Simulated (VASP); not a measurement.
Wanted: the native input for a VASP 6.6.1 run.

- Task: single point
- Functional: PBE
- Dispersion: D3(BJ)
- Potentials or basis: VASP PAW PBE potentials, release 64 (Ge_d, S)
- Cutoff: 410 eV
- k mesh: 7 × 6 × 1
- Occupations: gaussian, width 0.05 eV
- Spin: no spin polarisation
- Dipole correction: yes
- Further INCAR settings: ALGO = Normal; EDIFF = 1e-06; NBANDS = 72; NELMDL = -8

The structure of GeS lies in POSCAR:

```
GeS
1.0
    3.6793767022      0.0000000000      0.0000000000
    0.0000000000      4.3580862065      0.0000000000
    0.0000000000      0.0000000000     28.3320346697
Ge S
6 6
Direct
    0.7500000000      0.8719709932      0.2663659207
    0.2500000000      0.3682707162      0.3586133619
    0.7500000000      0.6285503362      0.4528525508
    0.2500000000      0.1285274722      0.5471462332
    0.7500000000      0.8681657268      0.6413859116
    0.2500000000      0.3718439778      0.7336342202
    0.2500000000      0.4979913725      0.2745525189
    0.7500000000      0.9947737929      0.3496593839
    0.2500000000     -0.0016253259      0.4626681484
    0.7500000000      0.4983620322      0.5373316131
    0.2500000000      0.4946640148      0.6503415846
    0.7500000000      0.9978706749      0.7254485526
```

The input as run:

INCAR

```
  PREC = Accurate
  ENCUT = 410
  EDIFF = 1E-6
  ISMEAR = 0
  SIGMA = 0.05
  LREAL = F
  LASPH = T
  NELM = 120
  ALGO = Normal
  ISIF = 2
  LWAVE = F
  LCHARG = T
  LDIPOL = T
  IDIPOL = 3
  DIPOL = 0.5 0.5 0.500
  GGA = PE
  IVDW = 12
  LELF = T
  LVHAR = T
  LVACPOTAV = T
  NBANDS = 72
  GGA_COMPAT = F
  NELMDL = -8
```

KPOINTS

```
regular mesh
0
Gamma
  7 6 1
```

Potentials or basis: VASP PAW PBE potentials, release 64 (Ge_d, S).

The run is started by

```console
$ cat potpaw_PBE.64/Ge_d/POTCAR potpaw_PBE.64/S/POTCAR > POTCAR
$ mpirun -np 1 vasp_std > vasp.out
```

It gave:

* Largest force: 0.010 eV/Å
* Band gap on the k mesh: 1.45 eV, direct
* Dispersion energy per atom: -0.289 eV

Wall time 6.3 min on 1 thread of Intel(R) Xeon(R) 6975P-C (Granite Rapids), on a shared host, peak memory 0.52 GiB.
